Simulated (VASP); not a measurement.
# Si (a cell with a defect) in VASP: single point with PBE

Aim: the single point of Si (a cell with a defect) with PBE.

Program: VASP 6.6.1. These are calculated values, not measurements. Logs are shortened: lines on timing, memory, paths and dates and some standing lists are left out, and cuts for length are marked.

### Step 1. The cell of the first run

The cell holds a defect, 63 atoms: a = 10.860 Å, b = 10.860 Å, c = 10.860 Å, α = 90.00°, β = 90.00°, γ = 90.00°.

### Step 2. Single point, PBE, collinear spin, zero start

Input file INCAR:

```
PREC = Accurate
ENCUT = 520
EDIFF = 1E-7
ISMEAR = -1
SIGMA = 0.05
LREAL = Auto
LASPH = True
NELM = 150
ALGO = Normal
ISIF = 2
LWAVE = False
LCHARG = True
ISPIN = 2
MAGMOM = 0 0 0 0 0 0 0 0 0 0 0 0 0 0 0 0 0 0 0 0 0 0 0 0 0 0 0 0 0 0 0 0 0 0 0 0 0 0 0 0 0 0 0 0 0 0 0 0 0 0 0 0 0 0 0 0 0 0 0 0 0 0 0
LORBIT = 11
GGA = PE
LELF = True
LVHAR = True
NBANDS = 167
NELECT = 251.0
```

Input file KPOINTS:

```
regular mesh
0
Gamma
  1 1 1
```

Input file POSCAR:

```
Si
1.0
   10.8600000000      0.0000000000      0.0000000000
    0.0000000000     10.8600000000      0.0000000000
    0.0000000000      0.0000000000     10.8600000000
Si
63
Direct
    0.5000200737      0.0000079190     -0.0001831492
    0.6228311234      0.1257837017      0.1255889503
    0.7493801105      0.2491093002     -0.0000767956
    0.8747518416      0.3747712707      0.1245732965
    0.7493802026      0.0001153775      0.2489119705
    0.8747508287      0.1247620626      0.3745783610
    0.0001709945      0.0020146409      0.0018197974
    0.1232531308      0.1315148250      0.1313203499
    0.2487323204      0.2512975138      0.0024556169
    0.3685164825      0.3767771639      0.1313180479
    0.4980180479      0.4998593002      0.0018163904
    0.6253878453      0.6267709024      0.1241954880
    0.7512518416      0.7487778085     -0.0026135359
    0.8732583794      0.8746418969      0.1241953039
    0.2487289134      0.0026502762      0.2511062615
    0.3685095764      0.1315186924      0.3765835175
    0.4973777164      0.2512987109      0.2511046961
    0.6248626151      0.3750331492      0.3748434622
    0.7506429098      0.4990343462      0.2496368324
    0.8832149171      0.6168125230      0.3738866483
    0.4980128913      0.0020164825      0.4996618785
    0.6253859116      0.1243884899      0.6265775322
    0.7506442910      0.2498266114      0.4988421731
    0.8832277164      0.3740791897      0.6166072744
    0.7512494475     -0.0024192449      0.7485859116
    0.8732548803      0.1243898711      0.8744507366
    0.0002280847      0.4998000921     -0.0002010129
    0.1252569982      0.6252755985      0.1245741252
    0.2509202578      0.7506478821     -0.0000760589
    0.3742445672      0.8771970534      0.1255903315
   -0.0019054328      0.2613160221      0.2611264273
    0.2387077348      0.5019284530      0.2611278085
    0.3752626151      0.6252734807      0.3745790055
    0.4999108656      0.7506455801      0.2489130755
    0.6258302947      0.8741965009      0.3744072744
    0.0002273481     -0.0000094843      0.4996092081
    0.1252557090      0.1247637201      0.6250872928
    0.2387077348      0.2613174954      0.5017452118
    0.3752623389      0.3747716390      0.6250854512
    0.5000376611      0.4997984346      0.4996081952
    0.6275025783      0.6231591160      0.6229647330
    0.7555335175      0.7444953959      0.4979176796
    0.8768676796      0.8725267956      0.6229667587
    0.2509225599      0.0001143646      0.7504552486
    0.3742477901      0.1257813996      0.8770034991
    0.4999139963      0.2491069982      0.7504545120
    0.6258379374      0.3746042357      0.8739966851
    0.7555432781      0.4981117864      0.7442918048
    0.8768709024      0.6231583794      0.8723325967
    0.0009929098      0.7493851750      0.2496371087
    0.1249924494      0.8751658379      0.3748445672
    0.0942212707      0.4057959484      0.4056174033
    0.1259488029      0.6168105893      0.6166179558
    0.2501999079      0.7493838858      0.4988426335
    0.3756400552      0.8746425414      0.6265758748
    0.0009918969      0.2498284530      0.7491939227
    0.1249930018      0.3750347145      0.8749739411
    0.2501988029      0.4990360958      0.7491930939
    0.3756387661      0.6267729282      0.8744486188
    0.5024484346      0.7487786372      0.7485839779
    0.6252686924      0.8747592081      0.8745669429
    0.0019168508      0.7444928177      0.7442985267
    0.1254252302      0.8741948435      0.8740018416
```

Potentials or basis: VASP PAW PBE potentials, release 64 (Si).

Run with:

```console
cat potpaw_PBE.64/Si/POTCAR > POTCAR
mpirun -np 1 vasp_gam > vasp.out
```

OUTCAR:

```text
PREC = Accurate
   ENCUT = 520
   EDIFF = 1E-7
   ISMEAR = -1
   LREAL = Auto
   LASPH = True
   NELM = 150
   ISIF = 2
   ISPIN = 2
   LORBIT = 11
   GGA = PE
   NELECT = 251.0

 ion  position               nearest neighbor table
   1  0.500  0.000  1.000-   2 2.35  45 2.35  30 2.35  61 2.36
   2  0.623  0.126  0.126-   1 2.35   3 2.35   5 2.35  17 2.36
   3  0.749  0.249  1.000-  26 2.35  47 2.35   2 2.35   4 2.36
   4  0.875  0.375  0.125-  19 2.34  31 2.35  27 2.35   3 2.36
   5  0.749  0.000  0.249-  14 2.35  35 2.35   2 2.35   6 2.36
   6  0.875  0.125  0.375-  23 2.34  31 2.35  36 2.35   5 2.36
[... 43 lines left out ...]
  50  0.001  0.749  0.250-  28 2.34  51 2.35  20 2.35  14 2.37
  51  0.125  0.875  0.375-  36 2.35  54 2.35  50 2.35  15 2.35
  52  0.094  0.406  0.406-  38 2.45  31 2.45  32 2.45
  53  0.126  0.617  0.617-  54 2.35  58 2.35  62 2.38
  54  0.250  0.749  0.499-  33 2.34  51 2.35  53 2.35  55 2.37
  55  0.376  0.875  0.627-  44 2.35  60 2.35  21 2.36  54 2.37
  56  0.001  0.250  0.749-  37 2.34  57 2.35  24 2.35  26 2.37
  57  0.125  0.375  0.875-  27 2.35  56 2.35  58 2.35   9 2.35
  58  0.250  0.499  0.749-  39 2.34  57 2.35  53 2.35  59 2.37
  59  0.376  0.627  0.874-  29 2.35  60 2.35  11 2.36  58 2.37
  60  0.502  0.749  0.749-  59 2.35  55 2.35  61 2.35  41 2.36
  61  0.625  0.875  0.875-  25 2.35  60 2.35  13 2.35   1 2.36
  62  0.002  0.744  0.744-  49 2.35  43 2.35  53 2.38  63 2.40
  63  0.125  0.874  0.874-  44 2.35  29 2.35   7 2.39  62 2.40

  LATTYP: Found a simple cubic cell.
 ALAT       =    10.8600000000

  Lattice vectors:

 A1 = (  10.8600000000,   0.0000000000,   0.0000000000)
 A2 = (   0.0000000000,  10.8600000000,   0.0000000000)
 A3 = (   0.0000000000,   0.0000000000,  10.8600000000)

Analysis of symmetry for initial positions (statically):
=====================================================================
 Subroutine PRICEL returns:
 Original cell was already a primitive cell.

 Routine SETGRP: Setting up the symmetry group for a
 simple cubic supercell.

 Subroutine GETGRP returns: Found  2 space group operations
 (whereof  1 operations were pure point group operations)
 out of a pool of 48 trial point group operations.

The static configuration has the point symmetry C_1 .
 The point group associated with its full space group is C_1h.

Analysis of symmetry for dynamics (positions and initial velocities):
=====================================================================
 Subroutine PRICEL returns:
 Original cell was already a primitive cell.

 Routine SETGRP: Setting up the symmetry group for a
 simple cubic supercell.

 Subroutine GETGRP returns: Found  2 space group operations
 (whereof  1 operations were pure point group operations)
 out of a pool of 48 trial point group operations.

The dynamic configuration has the point symmetry C_1 .
 The point group associated with its full space group is C_1h.

Analysis of structural, dynamic, and magnetic symmetry:
=====================================================================
 Subroutine PRICEL returns:
 Original cell was already a primitive cell.

 Routine SETGRP: Setting up the symmetry group for a
 simple cubic supercell.

 Subroutine GETGRP returns: Found  2 space group operations
 (whereof  1 operations were pure point group operations)
 out of a pool of 48 trial point group operations.

The overall configuration has the point symmetry C_1 .
 The point group associated with its full space group is C_1h.

 Subroutine INISYM returns: Found  2 space group operations
 (whereof  1 operations are pure point group operations),
 and found     1 'primitive' translations

----------------------------------------------------------------------------------------

                                     Primitive cell

  volume of cell :    1280.8241

  direct lattice vectors                    reciprocal lattice vectors
    10.860000000  0.000000000  0.000000000     0.092081031  0.000000000  0.000000000
[... 183 lines left out ...]
   NELM   =    150;   NELMIN=  2; NELMDL= -5     # of ELM steps
   EDIFF  = 0.1E-06   stopping-criterion for ELM
   LREAL  =      T    real-space projection
   EDIFFG = 0.1E-05   stopping-criterion for IOM
   NSW    =      0    number of steps for IOM
   IBRION =     -1    ionic relax: 0-MD 1-quasi-New 2-CG
   NFREE  =      0    steps in history (QN), initial steepest desc. (CG)
   ISIF   =      2    stress and relaxation
   ISYM   =      2    0-nonsym 1-usesym 2-fastsym
   POTIM  = 0.5000    time-step for ionic-motion
   TEBEG  =    0.0;   TEEND  =   0.0 temperature during run
   PSTRESS=    0.0 pullay stress
   NELECT =     251.0000    total number of electrons
   NUPDOWN=      -1.0000    fix difference up-down
   EMIN   =  10.00;   EMAX   =-10.00  energy-range for DOS
   EFERMI =   0.00;   METHOD = LEGACY
   ISMEAR =    -1;   SIGMA  =   0.05  broadening in eV -4-tet -1-fermi 0-gaus
   EFERMI_NEDOS =   21; number of points for ismear=-14 and -15
   IALGO  =     38    algorithm
   IMIX   =      4    mixing-type and parameters
     AMIX     =   0.40;   BMIX     =  1.00
     AMIX_MAG =   1.60;   BMIX_MAG =  1.00
  volume/ion in A,a.u.               =      20.33       137.20
  Fermi-wavevector in a.u.,A,eV,Ry     =   0.950903  1.796946 12.302614  0.904217
  Thomas-Fermi vector in A             =   2.079323
   LORBIT       =     11    0 simple, 1 ext, 2 COOP (PROOUT), +10 PAW based schemes
   GGA     = PE    functional components
   LHFCALC =     F    Hartree Fock is set to
   AEXX    =    0.0000 exact exchange contribution
   IVDW    =     0    specifies the selected vdW correction
   LEPSILON=     F    determine dielectric tensor
   LRPA    =     F    only Hartree local field effects (RPA)
 spin polarized calculation
  energy-cutoff  :      520.00
  volume of cell :     1280.82
 maximum number of plane-waves:     17229
 NGX is ok and might be reduce to    84

 number of electron     250.9999984 magnetization      -0.0000302

 number of electron     250.9999985 magnetization       0.0063765

 Free energy of the ion-electron system (eV)
  ---------------------------------------------------
  ext. energy  EPLUGINS =         0.00000000
  ---------------------------------------------------
  free energy    TOTEN  =      -338.14838291 eV

  energy without entropy =     -338.01426034  energy(sigma->0) =     -338.08132162

 E-fermi :   6.1659     XC(G=0):  -9.3268

 val. band max:        5.4398968504   @ k =   0.0000   0.0000   0.0000
 cond. band min:       6.2304664280   @ k =   0.0000   0.0000   0.0000
 fundamental gap:      0.7905695776
 Fermi energy:         6.1659292587

 spin component 1

 k-point     1 :       0.0000    0.0000    0.0000
  band No.  band energies     occupation
      1      -6.1742      1.00000
      2      -5.1291      1.00000
      3      -5.1291      1.00000
      4      -5.1076      1.00000
      5      -5.1075      1.00000
      6      -5.0947      1.00000
[... 129 lines left out ...]
    136       6.8942      0.00000
    137       6.9380      0.00000
 Fermi energy:         6.1659292587

 spin component 2

 k-point     1 :       0.0000    0.0000    0.0000
  band No.  band energies     occupation
      1      -6.1742      1.00000
      2      -5.1290      1.00000
      3      -5.1290      1.00000
      4      -5.1075      1.00000
      5      -5.1075      1.00000
      6      -5.0946      1.00000
[... 129 lines left out ...]
    136       6.8943      0.00000
    137       6.9381      0.00000
 [bands above 137 left out]

------------------------ aborting loop because EDIFF is reached ----------------------------------------

  FORCE on cell =-STRESS in cart. coord.  units (eV):
  Direction    XX          YY          ZZ          XY          YZ          ZX
  --------------------------------------------------------------------------------------
  -------------------------------------------------------------------------------------
  Total        2.0339340      2.0388946      2.0339340      2.7211115     -2.7211115      2.7236017
  in kB        2.5442394      2.5504445      2.5442394      3.4038267     -3.4038267      3.4069417
  external PRESSURE =       2.5463078 kB  Pullay stress =       0.0000000 kB

 VOLUME and BASIS-vectors are now :
 -----------------------------------------------------------------------------
  energy-cutoff  :      520.00
  volume of cell :     1280.82
      direct lattice vectors                 reciprocal lattice vectors
    10.860000000  0.000000000  0.000000000     0.092081031  0.000000000  0.000000000
     0.000000000 10.860000000  0.000000000     0.000000000  0.092081031  0.000000000
     0.000000000  0.000000000 10.860000000     0.000000000  0.000000000  0.092081031

 POSITION                                       TOTAL-FORCE (eV/Angst)
 -----------------------------------------------------------------------------------
      5.43022      0.00009     10.85801        -0.001037      0.005628      0.001037
      6.76395      1.36601      1.36390         0.011175     -0.005907     -0.005654
      8.13827      2.70533     10.85917        -0.007850      0.012640      0.001289
      9.49980      4.07002      1.35287         0.002843      0.001697      0.002252
      8.13827      0.00125      2.70318        -0.007841      0.000912      0.013560
      9.49979      1.35492      4.06792         0.002885      0.001576      0.002344
[... 55 lines left out ...]
      0.02082      8.08519      8.08308        -0.013080      0.038695      0.038430
      1.36212      9.49376      9.49166         0.002523      0.002872      0.002827
 -----------------------------------------------------------------------------------
    total drift:                               -0.031173     -0.001921     -0.051335

  FREE ENERGIE OF THE ION-ELECTRON SYSTEM (eV)
  ---------------------------------------------------
  free  energy   TOTEN  =      -338.1483829094 eV

  energy  without entropy=     -338.0142603388  energy(sigma->0) =     -338.08132162

 total charge

# of ion       s       p       d       tot
------------------------------------------
    1        0.739   0.956   0.000   1.694
    2        0.740   0.950   0.000   1.690
    3        0.739   0.954   0.000   1.693
    4        0.739   0.958   0.000   1.697
    5        0.739   0.954   0.000   1.693
    6        0.739   0.958   0.000   1.697
[... 55 lines left out ...]
   62        0.742   0.931   0.000   1.673
   63        0.744   0.929   0.000   1.673
--------------------------------------------------
tot         46.856  59.088   0.000 105.943

 magnetization (x)

# of ion       s       p       d       tot
------------------------------------------
    1       -0.000  -0.000   0.000  -0.000
    2        0.000   0.000   0.000   0.000
    3        0.000   0.000   0.000   0.000
    4        0.000   0.000   0.000   0.000
    5        0.000   0.000   0.000   0.000
    6        0.000   0.000   0.000   0.000
[... 55 lines left out ...]
   62       -0.000   0.000   0.000   0.000
   63        0.000   0.000   0.000   0.000
--------------------------------------------------
tot          0.001   0.002   0.000   0.003
```

Wall time 14 min (1 thread of AMD EPYC 7R13 (Zen 3), shared host); peak memory 1.4 GiB.

Results:

| Item | Value |
| --- | --- |
| Free energy | -338.1484 eV |
| Largest force | 0.392 eV/Å |
| Net moment | 0.01 μB per cell |
| Valence electrons inside the program's atomic spheres | Si 1.69, 1.70, 1.67, 1.63, 1.66, 1.56 (each value once) |

Forces in eV/Å, atoms in the order of the input:
```
Si  -0.001  0.006  0.001
Si   0.011 -0.006 -0.006
Si  -0.008  0.013  0.001
Si   0.003  0.002  0.002
Si  -0.008  0.001  0.014
Si   0.003  0.002  0.002
Si   0.000  0.002  0.002
Si   0.003 -0.013 -0.013
Si   0.001 -0.001 -0.004
Si   0.013 -0.003 -0.013
Si  -0.002  0.001  0.002
Si  -0.001 -0.006  0.007
Si  -0.009  0.009  0.012
Si   0.006  0.001  0.006
Si   0.001 -0.004 -0.001
Si   0.013 -0.013 -0.003
Si   0.004 -0.001 -0.001
Si  -0.004  0.000  0.001
Si  -0.010  0.000  0.006
Si  -0.044  0.044  0.016
Si  -0.002  0.002  0.000
Si  -0.001  0.007 -0.006
Si  -0.011  0.006  0.000
Si  -0.044  0.017  0.044
Si  -0.009  0.013  0.009
Si   0.006  0.007  0.001
Si   0.003 -0.002  0.003
Si  -0.002 -0.003  0.002
Si  -0.014  0.007  0.001
Si   0.006 -0.012 -0.006
Si  -0.003 -0.035 -0.035
Si   0.035  0.004 -0.035
Si  -0.002 -0.003  0.002
Si  -0.001  0.007  0.014
Si  -0.003  0.003 -0.003
Si   0.002  0.005 -0.002
Si  -0.002  0.002 -0.003
Si   0.035 -0.035  0.003
Si  -0.002  0.002 -0.003
Si  -0.003 -0.002 -0.003
Si  -0.011  0.009  0.009
Si  -0.038  0.039  0.013
Si  -0.009  0.010  0.009
Si  -0.014  0.001  0.008
Si   0.006 -0.006 -0.011
Si  -0.001  0.013  0.008
Si  -0.003 -0.002  0.003
Si  -0.039  0.013  0.039
Si  -0.009  0.009  0.011
Si  -0.001  0.010  0.006
Si  -0.001  0.003  0.001
Si   0.226 -0.226 -0.226
Si  -0.016  0.044  0.044
Si  -0.006  0.010  0.001
Si  -0.006  0.001 -0.006
Si   0.000  0.006  0.011
Si  -0.001  0.000  0.004
Si  -0.006  0.000  0.010
Si  -0.007 -0.006  0.001
Si  -0.012  0.009  0.009
Si  -0.001  0.000  0.001
Si  -0.013  0.039  0.038
Si   0.003  0.003  0.003
```

Caveat: the k points lie up to 0.58 Å⁻¹ apart; the cell carries a net charge on a neutralising background, which shifts energy and pressure; the cell is charged against a uniform background, so pressure and absolute levels hang on convention; no moment was typed at the start, so none could form.
